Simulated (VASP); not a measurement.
# BiSbSe in VASP: further runs

The runs below take BiSbSe through single point, with PBE.

Everything below comes from runs of VASP 6.6.1. Logs are shortened: lines on timing, memory, paths and dates and some standing lists are left out, and cuts for length are marked.

**1. The cell of the first run**

The structure is hexagonal, space group P-6m2 (No. 187). Conventional cell: a = 4.880 Å, b = 4.880 Å, c = 4.764 Å, α = 90.00°, β = 90.00°, γ = 120.00°. Sb (site symmetry -6m2) has 3 Se at 2.82 Å and 6 Bi at 3.69 Å within 3.7 Å. Bi (site symmetry -6m2) has 6 Se at 3.69 Å and 6 Sb at 3.69 Å and 2 Bi at 4.76 Å within 4.8 Å. Se (site symmetry -6m2) has 3 Sb at 2.82 Å and 6 Bi at 3.69 Å within 3.7 Å.

**2. Single point, PBE (volume scaled by 1.04)**

File INCAR:

```
  PREC = Accurate
  ENCUT = 520
  EDIFF = 1E-7
  ISMEAR = -1
  SIGMA = 0.05
  LREAL = F
  LASPH = T
  NELM = 60
  ALGO = Normal
  ISIF = 2
  LWAVE = F
  LCHARG = F
  GGA = PE
  NBANDS = 20
```

File KPOINTS:

```
regular mesh
0
Gamma
  7 7 6
```

File POSCAR:

```
BiSbSe
1.0
    4.8799992985      0.0000000000      0.0000000000
   -2.4399996543      4.2262033610      0.0000000000
    0.0000000000      0.0000000000      4.7642841341
Sb Bi Se
1 1 1
Direct
    0.6666666700      0.3333333300      0.5000000000
    0.0000000000      0.0000000000      0.0000000000
    0.3333333300      0.6666666700      0.5000000000
```

Potentials or basis: VASP PAW PBE potentials, release 64 (Sb, Bi_d, Se).

Started as:

```sh
cat potpaw_PBE.64/Sb/POTCAR potpaw_PBE.64/Bi_d/POTCAR potpaw_PBE.64/Se/POTCAR > POTCAR
mpirun -np 1 vasp_std > vasp.out
```

OUTCAR:

```text
PREC = Accurate
   ENCUT = 520
   EDIFF = 1E-7
   ISMEAR = -1
   LREAL = F
   LASPH = T
   NELM = 60
   ISIF = 2
   GGA = PE

 ion  position               nearest neighbor table
   1  0.667  0.333  0.500-   3 2.82   3 2.82   3 2.82   2 3.69   2 3.69   2 3.69   2 3.69   2 3.69
                             2 3.69
   2  0.000  0.000  0.000-   1 3.69   1 3.69   1 3.69   1 3.69   1 3.69   1 3.69
   3  0.333  0.667  0.500-   1 2.82   1 2.82   1 2.82

  LATTYP: Found a hexagonal cell.
 ALAT       =     4.8799992985
 C/A-ratio  =     0.9762878727

  Lattice vectors:

 A1 = (   4.8799992985,   0.0000000000,   0.0000000000)
 A2 = (  -2.4399996543,   4.2262033610,   0.0000000000)
 A3 = (   0.0000000000,   0.0000000000,   4.7642841341)

Analysis of symmetry for initial positions (statically):
=====================================================================
 Subroutine PRICEL returns:
 Original cell was already a primitive cell.

 Routine SETGRP: Setting up the symmetry group for a
 hexagonal supercell.

 Subroutine GETGRP returns: Found 12 space group operations
 (whereof 12 operations were pure point group operations)
 out of a pool of 24 trial point group operations.

The static configuration has the point symmetry D_3h.

Analysis of symmetry for dynamics (positions and initial velocities):
=====================================================================
 Subroutine PRICEL returns:
 Original cell was already a primitive cell.

 Routine SETGRP: Setting up the symmetry group for a
 hexagonal supercell.

 Subroutine GETGRP returns: Found 12 space group operations
 (whereof 12 operations were pure point group operations)
 out of a pool of 24 trial point group operations.

The dynamic configuration has the point symmetry D_3h.

 Subroutine INISYM returns: Found 12 space group operations
 (whereof 12 operations are pure point group operations),
 and found     1 'primitive' translations

----------------------------------------------------------------------------------------

                                     Primitive cell

  volume of cell :      98.2580

  direct lattice vectors                    reciprocal lattice vectors
     4.879999298  0.000000000  0.000000000     0.204918062  0.118309499  0.000000000
    -2.439999654  4.226203361  0.000000000     0.000000000  0.236618997  0.000000000
     0.000000000  0.000000000  4.764284134     0.000000000  0.000000000  0.209895122

  length of vectors
     4.879999298  4.879999299  4.764284134     0.236618997  0.236618997  0.209895122

  position of ions in fractional coordinates (direct lattice)
     0.666666670  0.333333330  0.500000000
     0.000000000  0.000000000  0.000000000
     0.333333330  0.666666670  0.500000000

  ion indices of the primitive-cell ions
   primitive index   ion index
                 1           1
                 2           2
                 3           3

----------------------------------------------------------------------------------------

 KPOINTS: regular mesh

Automatic generation of k-mesh.
 Grid dimensions read from file:
 generate k-points for:    7    7    6

 Generating k-lattice:

  Cartesian coordinates                     Fractional coordinates (reciprocal lattice)
     0.029274009  0.016901357  0.000000000     0.142857143  0.000000000  0.000000000
     0.000000000  0.033802714  0.000000000     0.000000000  0.142857143  0.000000000
     0.000000000  0.000000000  0.034982520     0.000000000  0.000000000  0.166666667

  Length of vectors
     0.033802714  0.033802714  0.034982520

  Shift w.r.t. Gamma in fractional coordinates (k-lattice)
     0.000000000  0.000000000  0.000000000

 Subroutine IBZKPT returns following result:
 ===========================================

 Found     32 irreducible k-points:

 Following reciprocal coordinates:
            Coordinates               Weight
  0.000000  0.000000  0.000000      1.000000
  0.142857  0.000000  0.000000      6.000000
  0.285714  0.000000  0.000000      6.000000
  0.428571  0.000000  0.000000      6.000000
  0.142857  0.142857  0.000000      6.000000
  0.285714  0.142857  0.000000     12.000000
[... 16 lines left out ...]
  0.428571  0.142857  0.333333     12.000000
  0.285714  0.285714  0.333333     12.000000
 [... further k-points ...]
   k-points           NKPTS =     32   k-points in BZ     NKDIM =     32   number of bands    NBANDS=     20
   number of dos      NEDOS =    301   number of ions     NIONS =      3
   total plane-waves  NPLWV =  46656
   dimension x,y,z NGX =    36 NGY =   36 NGZ =   36
   dimension x,y,z NGXF=    72 NGYF=   72 NGZF=   72
   ions per type =               1   1   1
   NGX,Y,Z   is equivalent  to a cutoff of  12.26, 12.26, 12.56 a.u.
   NGXF,Y,Z  is equivalent  to a cutoff of  24.53, 24.53, 25.12 a.u.
 SYSTEM =  unknown system
   PREC   = accura    normal or accurate (medium, high low for compatibility)
   ISTART =      0    job   : 0-new  1-cont  2-samecut
   ICHARG =      2    charge: 1-file 2-atom 10-const
   ISPIN  =      1    spin polarized calculation?
   LNONCOLLINEAR =      F non collinear calculations
   LSORBIT =      F    spin-orbit coupling
   LASPH  =      T    aspherical Exc in radial PAW
   ENCUT  =  520.0 eV  38.22 Ry    6.18 a.u.   9.07  9.07  8.86*2*pi/ulx,y,z
   NELM   =     60;   NELMIN=  2; NELMDL= -5     # of ELM steps
   EDIFF  = 0.1E-06   stopping-criterion for ELM
   LREAL  =      F    real-space projection
   EDIFFG = 0.1E-05   stopping-criterion for IOM
   NSW    =      0    number of steps for IOM
   IBRION =     -1    ionic relax: 0-MD 1-quasi-New 2-CG
   NFREE  =      0    steps in history (QN), initial steepest desc. (CG)
   ISIF   =      2    stress and relaxation
   ISYM   =      2    0-nonsym 1-usesym 2-fastsym
   POTIM  = 0.5000    time-step for ionic-motion
   TEBEG  =    0.0;   TEEND  =   0.0 temperature during run
   PSTRESS=    0.0 pullay stress
   NELECT =      26.0000    total number of electrons
   NUPDOWN=      -1.0000    fix difference up-down
   EMIN   =  10.00;   EMAX   =-10.00  energy-range for DOS
   EFERMI =   0.00;   METHOD = LEGACY
   ISMEAR =    -1;   SIGMA  =   0.05  broadening in eV -4-tet -1-fermi 0-gaus
   EFERMI_NEDOS =   21; number of points for ismear=-14 and -15
   IALGO  =     38    algorithm
   IMIX   =      4    mixing-type and parameters
     AMIX     =   0.40;   BMIX     =  1.00
     AMIX_MAG =   1.60;   BMIX_MAG =  1.00
  volume/ion in A,a.u.               =      32.75       221.03
  Fermi-wavevector in a.u.,A,eV,Ry     =   1.051018  1.986135 15.029514  1.104638
  Thomas-Fermi vector in A             =   2.186044
   LORBIT       =      0    0 simple, 1 ext, 2 COOP (PROOUT), +10 PAW based schemes
   GGA     = PE    functional components
   LHFCALC =     F    Hartree Fock is set to
   AEXX    =    0.0000 exact exchange contribution
   IVDW    =     0    specifies the selected vdW correction
   LEPSILON=     F    determine dielectric tensor
   LRPA    =     F    only Hartree local field effects (RPA)
 non-spin polarized calculation
  energy-cutoff  :      520.00
  volume of cell :       98.26
 maximum number of plane-waves:      2670
   NGX = 19   NGY = 19   NGZ = 17

 number of electron      25.9999999 magnetization

 Free energy of the ion-electron system (eV)
  ---------------------------------------------------
  ext. energy  EPLUGINS =         0.00000000
  ---------------------------------------------------
  free energy    TOTEN  =       -10.31225059 eV

  energy without entropy =      -10.28804992  energy(sigma->0) =      -10.30015026

 E-fermi :   5.0671     XC(G=0):  -9.2062

 val. band max:        5.0526011844   @ k =   0.1429   0.1429   0.0000
 cond. band min:       5.0790296011   @ k =   0.2857   0.0000   0.0000
 fundamental gap:      0.0264284167
 Fermi energy:         5.0670592176

 k-point     1 :       0.0000    0.0000    0.0000
  band No.  band energies     occupation
      1     -17.8662      2.00000
      2     -17.8662      2.00000
      3     -17.8630      2.00000
      4     -17.8606      2.00000
      5     -17.8606      2.00000
      6      -8.9234      2.00000
[... 12 lines left out ...]
     19      11.6277      0.00000
     20      12.5595      0.00000

 k-point     2 :       0.1429    0.0000    0.0000
  band No.  band energies     occupation
      1     -17.8662      2.00000
      2     -17.8656      2.00000
      3     -17.8627      2.00000
      4     -17.8609      2.00000
      5     -17.8606      2.00000
      6      -8.8233      2.00000
[... 12 lines left out ...]
     19      11.9231      0.00000
     20      12.0476      0.00000

 k-point     3 :       0.2857    0.0000    0.0000
  band No.  band energies     occupation
      1     -17.8664      2.00000
      2     -17.8642      2.00000
      3     -17.8620      2.00000
      4     -17.8615      2.00000
      5     -17.8608      2.00000
      6      -8.5625      2.00000
[... 12 lines left out ...]
     19      11.4325      0.00000
     20      11.5155      0.00000

 k-point     4 :       0.4286    0.0000    0.0000
  band No.  band energies     occupation
      1     -17.8666      2.00000
      2     -17.8631      2.00000
      3     -17.8620      2.00000
      4     -17.8613      2.00000
      5     -17.8609      2.00000
      6      -8.2972      2.00000
[... 12 lines left out ...]
     19      11.2399      0.00000
     20      11.6631      0.00000

 k-point     5 :       0.1429    0.1429    0.0000
  band No.  band energies     occupation
      1     -17.8661      2.00000
      2     -17.8648      2.00000
      3     -17.8622      2.00000
      4     -17.8613      2.00000
      5     -17.8608      2.00000
      6      -8.6415      2.00000
[... 12 lines left out ...]
     19      11.7195      0.00000
     20      12.2177      0.00000
[... 353 lines left out ...]
      6      -8.5096      2.00000
[... 12 lines left out ...]
     19      11.7820      0.00000
     20      12.4409      0.00000

 k-point    22 :       0.2857    0.1429    0.3333
  band No.  band energies     occupation
      1     -17.8658      2.00000
      2     -17.8636      2.00000
      3     -17.8632      2.00000
      4     -17.8621      2.00000
      5     -17.8582      2.00000
      6      -8.2804      2.00000
[... 12 lines left out ...]
     19      12.4404      0.00000
     20      13.0074      0.00000

 k-point    23 :       0.4286    0.1429    0.3333
  band No.  band energies     occupation
      1     -17.8658      2.00000
      2     -17.8636      2.00000
      3     -17.8632      2.00000
      4     -17.8623      2.00000
      5     -17.8579      2.00000
      6      -8.1616      2.00000
[... 12 lines left out ...]
     19      11.9365      0.00000
     20      12.8977      0.00000

 k-point    24 :       0.2857    0.2857    0.3333
  band No.  band energies     occupation
      1     -17.8649      2.00000
      2     -17.8638      2.00000
      3     -17.8632      2.00000
      4     -17.8627      2.00000
      5     -17.8579      2.00000
      6      -8.1350      2.00000
[... 12 lines left out ...]
     19      11.8763      0.00000
     20      12.7168      0.00000

 [... further k-points ...]

------------------------ aborting loop because EDIFF is reached ----------------------------------------

  FORCE on cell =-STRESS in cart. coord.  units (eV):
  Direction    XX          YY          ZZ          XY          YZ          ZX
  --------------------------------------------------------------------------------------
  -------------------------------------------------------------------------------------
  Total       -0.5383721     -0.5383721     -3.7805744      0.0000000      0.0000000      0.0000000
  in kB       -8.7786008     -8.7786008    -61.6453853      0.0000000      0.0000000      0.0000000
  external PRESSURE =     -26.4008623 kB  Pullay stress =       0.0000000 kB

 VOLUME and BASIS-vectors are now :
 -----------------------------------------------------------------------------
  energy-cutoff  :      520.00
  volume of cell :       98.26
      direct lattice vectors                 reciprocal lattice vectors
     4.879999298  0.000000000  0.000000000     0.204918062  0.118309499  0.000000000
    -2.439999654  4.226203361  0.000000000     0.000000000  0.236618997  0.000000000
     0.000000000  0.000000000  4.764284134     0.000000000  0.000000000  0.209895122

 POSITION                                       TOTAL-FORCE (eV/Angst)
 -----------------------------------------------------------------------------------
      2.44000      1.40873      2.38214        -0.000000     -0.000000      0.000000
      0.00000      0.00000      0.00000        -0.000000     -0.000000      0.000000
     -0.00000      2.81747      2.38214         0.000000      0.000000      0.000000
 -----------------------------------------------------------------------------------
    total drift:                                0.000006     -0.000003      0.000000

  FREE ENERGIE OF THE ION-ELECTRON SYSTEM (eV)
  ---------------------------------------------------
  free  energy   TOTEN  =       -10.3122505906 eV

  energy  without entropy=      -10.2880499199  energy(sigma->0) =      -10.30015026
```

It took 31 s on 1 thread of Intel Xeon 6975P-C (Granite Rapids), shared host; peak memory 0.23 GiB.

What came out:

```
Free energy            : -10.3123 eV
Pressure               : -2.6 GPa
Band gap on the k mesh : zero (band 13 reaches 5.48 eV, above the bottom of band 14 at 4.84 eV)
```

Stress tensor (GPa, compression positive):
```
-0.88  0.00  0.00
 0.00 -0.88  0.00
 0.00  0.00 -6.16
```

Levels at points of the mesh, in eV from the Fermi level:
| k point | band 10 | band 11 | band 12 | band 13 | band 14 | band 15 | band 16 | band 17 |
| --- | --- | --- | --- | --- | --- | --- | --- | --- |
| (0.00, 0.00, 0.00) | -3.88 | -3.72 | -1.30 | -1.30 | 0.75 | 2.75 | 3.08 | 3.08 |
| (0.00, 0.00, 0.50) | -3.80 | -2.78 | -0.37 | 0.22 | 0.22 | 0.33 | 0.33 | 0.39 |

Caveat: spin-orbit coupling is left out, which moves the levels of the heavy elements.

[end of part 1 of 2]
